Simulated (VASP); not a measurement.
# HfN (P6_3/mmc) in VASP: relaxation of cell and atoms with PBEsol+D3(BJ)

Aim: the relaxation of cell and atoms of HfN with PBEsol+D3(BJ).

Program: VASP 6.6.1. These are calculated values, not measurements. Logs are shortened: lines on timing, memory, paths and dates and some standing lists are left out, and cuts for length are marked.

## Step 1: The cell of the first run

The structure is hexagonal, space group P6_3/mmc (No. 194). Conventional cell: a = 3.250 Å, b = 3.250 Å, c = 5.200 Å, α = 90.00°, β = 90.00°, γ = 120.00°. Within 3.0 Å of Hf (site symmetry -3m) lie 6 N at 2.28 Å and 2 Hf at 2.60 Å. Within 3.0 Å of N (site symmetry -6m2) lie 6 Hf at 2.28 Å.

## Step 2: Relaxation of cell and atoms, PBEsol+D3(BJ)

Contents of INCAR:

```
SYSTEM = HfN
PREC = Accurate
ENCUT = 600
EDIFF = 1E-7
ISMEAR = -1
SIGMA = 0.05
LREAL = .False.
LASPH = .True.
NELM = 120
ALGO = Normal
ISIF = 3
LWAVE = .False.
LCHARG = .False.
GGA = PS
IVDW = 12
IBRION = 2
NSW = 80
EDIFFG = -0.01
GGA_COMPAT = .False.
NELMIN = 4
```

Contents of KPOINTS:

```
Automatic mesh
0
Gamma
  6 6 4
  0 0 0
```

Contents of POSCAR:

```
HfN
1.0
    3.2500000000      0.0000000000      0.0000000000
   -1.6250000000      2.8145825623      0.0000000000
    0.0000000000      0.0000000000      5.2000000000
Hf N
2 2
Direct
    0.0000000000      0.0000000000      0.0000000000
    0.0000000000      0.0000000000      0.5000000000
    0.3333333333      0.6666666667      0.2500000000
    0.6666666667      0.3333333333      0.7500000000
```

Potentials or basis: VASP PAW PBE potentials, release 64 (Hf_pv, N).

Run with:

```
> cat potpaw_PBE.64/Hf_pv/POTCAR potpaw_PBE.64/N/POTCAR > POTCAR
> mpirun -np 1 vasp_std > vasp.out
```

OUTCAR:

```text
SYSTEM = HfN
   PREC = Accurate
   ENCUT = 600
   EDIFF = 1E-7
   ISMEAR = -1
   LREAL = .False.
   LASPH = .True.
   NELM = 120
   ISIF = 3
   GGA = PS
   IVDW = 12
   IBRION = 2
   NSW = 80
   EDIFFG = -0.01
   NELMIN = 4
 IVDW          = 12

 ion  position               nearest neighbor table
   1  0.000  0.000  0.000-   3 2.28   4 2.28   4 2.28   3 2.28   4 2.28   3 2.28   2 2.60   2 2.60

   2  0.000  0.000  0.500-   3 2.28   4 2.28   4 2.28   3 2.28   4 2.28   3 2.28   1 2.60   1 2.60

   3  0.333  0.667  0.250-   1 2.28   2 2.28   1 2.28   2 2.28   1 2.28   2 2.28
   4  0.667  0.333  0.750-   1 2.28   2 2.28   1 2.28   2 2.28   1 2.28   2 2.28

  LATTYP: Found a hexagonal cell.
 ALAT       =     3.2500000000
 C/A-ratio  =     1.6000000000

  Lattice vectors:

 A1 = (   3.2500000000,   0.0000000000,   0.0000000000)
 A2 = (  -1.6250000000,   2.8145825623,   0.0000000000)
 A3 = (   0.0000000000,   0.0000000000,   5.2000000000)

Analysis of symmetry for initial positions (statically):
=====================================================================
 Subroutine PRICEL returns:
 Original cell was already a primitive cell.

 Routine SETGRP: Setting up the symmetry group for a
 hexagonal supercell.

 Subroutine GETGRP returns: Found 24 space group operations
 (whereof 12 operations were pure point group operations)
 out of a pool of 24 trial point group operations.

The static configuration has the point symmetry D_3d.
 The point group associated with its full space group is D_6h.

Analysis of symmetry for dynamics (positions and initial velocities):
=====================================================================
 Subroutine PRICEL returns:
 Original cell was already a primitive cell.

 Routine SETGRP: Setting up the symmetry group for a
 hexagonal supercell.

 Subroutine GETGRP returns: Found 24 space group operations
 (whereof 12 operations were pure point group operations)
 out of a pool of 24 trial point group operations.

The dynamic configuration has the point symmetry D_3d.
 The point group associated with its full space group is D_6h.

 Subroutine INISYM returns: Found 24 space group operations
 (whereof 12 operations are pure point group operations),
 and found     1 'primitive' translations

----------------------------------------------------------------------------------------

                                     Primitive cell

  volume of cell :      47.5664

  direct lattice vectors                    reciprocal lattice vectors
     3.250000000  0.000000000  0.000000000     0.307692308  0.177646237  0.000000000
    -1.625000000  2.814582562  0.000000000     0.000000000  0.355292473  0.000000000
     0.000000000  0.000000000  5.200000000     0.000000000  0.000000000  0.192307692

  length of vectors
     3.250000000  3.250000000  5.200000000     0.355292473  0.355292473  0.192307692

  position of ions in fractional coordinates (direct lattice)
     0.000000000  0.000000000  0.000000000
     0.000000000  0.000000000  0.500000000
     0.333333333  0.666666667  0.250000000
     0.666666667  0.333333333  0.750000000

  ion indices of the primitive-cell ions
   primitive index   ion index
                 1           1
                 2           2
                 3           3
                 4           4

----------------------------------------------------------------------------------------

 KPOINTS: Automatic mesh

Automatic generation of k-mesh.
 Grid dimensions read from file:
 generate k-points for:    6    6    4

 Generating k-lattice:

  Cartesian coordinates                     Fractional coordinates (reciprocal lattice)
     0.051282051  0.029607706  0.000000000     0.166666667  0.000000000  0.000000000
     0.000000000  0.059215412  0.000000000     0.000000000  0.166666667  0.000000000
     0.000000000  0.000000000  0.048076923     0.000000000  0.000000000  0.250000000

  Length of vectors
     0.059215412  0.059215412  0.048076923

  Shift w.r.t. Gamma in fractional coordinates (k-lattice)
     0.000000000  0.000000000  0.000000000

 Subroutine IBZKPT returns following result:
 ===========================================

 Found     21 irreducible k-points:

 Following reciprocal coordinates:
            Coordinates               Weight
  0.000000  0.000000  0.000000      1.000000
  0.166667 -0.000000  0.000000      6.000000
  0.333333  0.000000  0.000000      6.000000
  0.500000  0.000000  0.000000      3.000000
  0.166667  0.166667  0.000000      6.000000
  0.333333  0.166667  0.000000     12.000000
[... 13 lines left out ...]
  0.333333  0.166667  0.500000     12.000000
  0.333333  0.333333  0.500000      2.000000
   k-points           NKPTS =     21   k-points in BZ     NKDIM =     21   number of bands    NBANDS=     19
   number of dos      NEDOS =    301   number of ions     NIONS =      4
   total plane-waves  NPLWV =  32928
   dimension x,y,z NGX =    28 NGY =   28 NGZ =   42
   dimension x,y,z NGXF=    56 NGYF=   56 NGZF=   84
   ions per type =               2   2
   NGX,Y,Z   is equivalent  to a cutoff of  14.32, 14.32, 13.43 a.u.
   NGXF,Y,Z  is equivalent  to a cutoff of  28.65, 28.65, 26.86 a.u.
 SYSTEM =  HfN
   PREC   = accura    normal or accurate (medium, high low for compatibility)
   ISTART =      0    job   : 0-new  1-cont  2-samecut
   ICHARG =      2    charge: 1-file 2-atom 10-const
   ISPIN  =      1    spin polarized calculation?
   LNONCOLLINEAR =      F non collinear calculations
   LSORBIT =      F    spin-orbit coupling
   LASPH  =      T    aspherical Exc in radial PAW
   ENCUT  =  600.0 eV  44.10 Ry    6.64 a.u.   6.49  6.49 10.39*2*pi/ulx,y,z
   NELM   =    120;   NELMIN=  4; NELMDL= -5     # of ELM steps
   EDIFF  = 0.1E-06   stopping-criterion for ELM
   LREAL  =      F    real-space projection
   EDIFFG = -.1E-01   stopping-criterion for IOM
   NSW    =     80    number of steps for IOM
   IBRION =      2    ionic relax: 0-MD 1-quasi-New 2-CG
   NFREE  =      1    steps in history (QN), initial steepest desc. (CG)
   ISIF   =      3    stress and relaxation
   ISYM   =      2    0-nonsym 1-usesym 2-fastsym
   POTIM  = 0.5000    time-step for ionic-motion
   TEBEG  =    0.0;   TEEND  =   0.0 temperature during run
   PSTRESS=    0.0 pullay stress
   NELECT =      30.0000    total number of electrons
   NUPDOWN=      -1.0000    fix difference up-down
   EMIN   =  10.00;   EMAX   =-10.00  energy-range for DOS
   EFERMI =   0.00;   METHOD = LEGACY
   ISMEAR =    -1;   SIGMA  =   0.05  broadening in eV -4-tet -1-fermi 0-gaus
   EFERMI_NEDOS =   21; number of points for ismear=-14 and -15
   IALGO  =     38    algorithm
   IMIX   =      4    mixing-type and parameters
     AMIX     =   0.40;   BMIX     =  1.00
     AMIX_MAG =   1.60;   BMIX_MAG =  1.00
  volume/ion in A,a.u.               =      11.89        80.25
  Fermi-wavevector in a.u.,A,eV,Ry     =   1.403939  2.653061 26.817705  1.971046
  Thomas-Fermi vector in A             =   2.526551
   LORBIT       =      0    0 simple, 1 ext, 2 COOP (PROOUT), +10 PAW based schemes
   GGA     = PS    functional components
   LHFCALC =     F    Hartree Fock is set to
   AEXX    =    0.0000 exact exchange contribution
   IVDW    =    12    specifies the selected vdW correction
   LEPSILON=     F    determine dielectric tensor
   LRPA    =     F    only Hartree local field effects (RPA)
 conjugate gradient relaxation of ions
 non-spin polarized calculation
  energy-cutoff  :      600.00
  volume of cell :       47.57
 maximum number of plane-waves:      1616
 NGX is ok and might be reduce to    28

--------------------------------------- Ionic step        1  -------------------------------------------

 number of electron      30.0000001 magnetization

 Free energy of the ion-electron system (eV)
  ---------------------------------------------------
  ext. energy  EPLUGINS =         0.00000000
  ---------------------------------------------------
  free energy    TOTEN  =       -43.97958417 eV

  energy without entropy =      -43.96180885  energy(sigma->0) =      -43.97069651

------------------------ aborting loop because EDIFF is reached ----------------------------------------

 Edisp (eV)   -1.50312

 E8    (eV) :    -1.0548

  FORCE on cell =-STRESS in cart. coord.  units (eV):
  Direction    XX          YY          ZZ          XY          YZ          ZX
  --------------------------------------------------------------------------------------
  -------------------------------------------------------------------------------------
  Total      -5.22427    -5.22427     8.15245     0.00000     0.00000     0.00000
  in kB    -175.96867  -175.96867   274.59856     0.00000     0.00000     0.00000
  external pressure =      -25.78 kB  Pullay stress =        0.00 kB

 VOLUME and BASIS-vectors are now :
 -----------------------------------------------------------------------------
  energy-cutoff  :      600.00
  volume of cell :       47.57
      direct lattice vectors                 reciprocal lattice vectors
     3.250000000  0.000000000  0.000000000     0.307692308  0.177646237  0.000000000
    -1.625000000  2.814582562  0.000000000     0.000000000  0.355292473  0.000000000
     0.000000000  0.000000000  5.200000000     0.000000000  0.000000000  0.192307692
[... 253 lines left out ...]
 POSITION                                       TOTAL-FORCE (eV/Angst)
 -----------------------------------------------------------------------------------
      0.00000      0.00000      0.00000        -0.000000      0.000000      0.000000
     -0.00000      0.00000      2.77950        -0.000000     -0.000000      0.000000
     -0.00000      1.78815      1.38975         0.000000     -0.000000     -0.000000
      1.54859      0.89408      4.16925        -0.000000      0.000000      0.000000
 -----------------------------------------------------------------------------------
    total drift:                                0.000000     -0.000000      0.000000

  FREE ENERGIE OF THE ION-ELECTRON SYSTEM (eV)
  ---------------------------------------------------
  free  energy   TOTEN  =       -46.0474741881 eV

  energy  without entropy=      -46.0298090685  energy(sigma->0) =      -46.03864163

--------------------------------------- Ionic step        8  -------------------------------------------

 number of electron      29.9999997 magnetization

 Free energy of the ion-electron system (eV)
  ---------------------------------------------------
  ext. energy  EPLUGINS =         0.00000000
  ---------------------------------------------------
  free energy    TOTEN  =       -44.49760158 eV

  energy without entropy =      -44.47950310  energy(sigma->0) =      -44.48855234

 E-fermi :   7.8059     XC(G=0): -12.8389

 val. band max:        7.7530393175   @ k =   0.3333   0.1667   0.5000
 cond. band min:       7.8277539359   @ k =   0.1667   0.1667   0.5000
 fundamental gap:      0.0747146185
 Fermi energy:         7.8058785090

 k-point     1 :       0.0000    0.0000    0.0000
  band No.  band energies     occupation
      1     -24.1137      2.00000
      2     -22.9599      2.00000
      3     -22.9599      2.00000
      4     -22.7981      2.00000
      5     -22.7981      2.00000
      6     -22.5278      2.00000
[... 11 lines left out ...]
     18       8.6982      0.00000
     19       8.6982      0.00000
[... 464 lines left out ...]
 POSITION                                       TOTAL-FORCE (eV/Angst)
 -----------------------------------------------------------------------------------
      3.09465     -0.00000      0.00000         0.000000      0.000000      0.000000
      1.54733      2.68005      2.78321        -0.000000     -0.000000      0.000000
     -0.00000      1.78670      1.39161         0.000000     -0.000000     -0.000000
      1.54733      0.89335      4.17482        -0.000000      0.000000      0.000000
 -----------------------------------------------------------------------------------
    total drift:                               -0.000000      0.000000     -0.000000

  FREE ENERGIE OF THE ION-ELECTRON SYSTEM (eV)
  ---------------------------------------------------
  free  energy   TOTEN  =       -46.0476085344 eV

  energy  without entropy=      -46.0295100561  energy(sigma->0) =      -46.03855930

 reached required accuracy - stopping structural energy minimisation
```

It took 2.5 min on 1 thread of Intel Xeon 8481C, shared host; peak memory 0.21 GiB.

What came out:

```yaml
Free_energy: -46.0476 eV
Relaxed_volume: 11.54 Å³/atom
Relaxed_cell: a = 3.095 Å, b = 3.095 Å, c = 5.566 Å, α = 90.00°, β = 90.00°, γ = 120.00°
Space_group_after_relaxing_to_0.1_Å: P6_3/mmc (No. 194)
Energy_gained_by_relaxing: 141.2 meV/atom
Ionic_steps: 8
Pressure_after_relaxing: 0.0 GPa
Band_gap_on_the_k_mesh: zero (bands 15 and 16 overlap by 2.04 eV)
Dispersion_energy_per_atom: -0.388 eV
```

Step by step:
```
step  energy change (eV)  largest force (eV/Å)  pressure (GPa)  volume (Å³)
   1              0.0000                0.0000           -2.58        47.57
   2             -0.5030                0.0000            0.74        45.87
   3             -0.5636                0.0000           -1.18        46.35
   4             -0.5640                0.0000           -1.32        46.39
   5             -0.5637                0.0000           -1.41        46.41
   6             -0.5617                0.0000            2.46        45.78
   7             -0.5648                0.0000           -0.02        46.18
   8             -0.5649                0.0000            0.00        46.17
```

Final structure:
```yaml
crystal:
  lattice:
    - [3.09465, 0.00000, 0.00000]
    - [-1.54733, 2.68005, 0.00000]
    - [0.00000, 0.00000, 5.56642]
  atoms:
    - { symbol: Hf, position: [0.00000, 0.00000, 0.00000] }
    - { symbol: Hf, position: [0.00000, 0.00000, 0.50000] }
    - { symbol: N, position: [0.33333, 0.66667, 0.25000] }
    - { symbol: N, position: [0.66667, 0.33333, 0.75000] }
```

Caveat: the k points lie up to 0.39 Å⁻¹ apart in the final cell, too coarse for converged energies and pressures of a metal; the PAW data sets were made with another functional, which shifts forces and pressure a little; spin-orbit coupling is left out, which moves the levels of the heavy elements.

The gap in the log of VASP goes by the Fermi energy; the results here count the filled bands.